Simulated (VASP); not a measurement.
A run of VASP 6.6.1 is set up as follows.

File INCAR:

```
SYSTEM = SiC
PREC = Accurate
ENCUT = 600
EDIFF = 1E-7
ISMEAR = 0
SIGMA = 0.02
LREAL = .FALSE.
LASPH = .TRUE.
NELM = 120
ALGO = Normal
ISIF = 3
LWAVE = .FALSE.
LCHARG = .FALSE.
GGA = PE
IBRION = 2
NSW = 70
EDIFFG = -0.004
PSTRESS = 300.0
GGA_COMPAT = .FALSE.
NELMIN = 4
```

File KPOINTS:

```
Automatic mesh
0
G
  16 16 16
  0 0 0
```

POSCAR

```
SiC
1.0
    0.0000000000      2.0294057181      2.0294057181
    2.0294057181      0.0000000000      2.0294057181
    2.0294057181      2.0294057181      0.0000000000
Si C
1 1
Direct
    0.0000000000      0.0000000000      0.0000000000
    0.2500000000      0.2500000000      0.2500000000
```

Potentials or basis: VASP PAW PBE potentials, release 64 (Si, C).

The run is started by

```console
$ cat potpaw_PBE.64/Si/POTCAR potpaw_PBE.64/C/POTCAR > POTCAR
$ mpirun -np 1 vasp_std > vasp.out
```

Estimate the band gap on the k mesh.

1.26 eV (least direct gap 4.63 eV).

Predict the space group after relaxing (to 0.1 Å).

F-43m (No. 216).

Estimate the relaxed cell.

a = 2.982 Å, b = 2.982 Å, c = 2.982 Å, α = 60.00°, β = 60.00°, γ = 60.00°.

What does it give for the relaxed volume?

9.37 Å³/atom.

Final structure:
```
Si C
1.0
     0.00000    2.10830    2.10830
     2.10830    0.00000    2.10830
     2.10830    2.10830    0.00000
Si C
1 1
Direct
  0.00000 0.00000 0.00000
  0.25000 0.25000 0.25000
```

Caveat: the cell is relaxed towards a set pressure, so the run minimises the enthalpy, not the energy. PBE usually gives volumes a little too large and moduli too small.

The PBE cell relaxation behind this (2 atoms in its input) needed 2 min (wall time) on one MPI rank of Intel Xeon 8481C. The host was shared, so the time is rough.
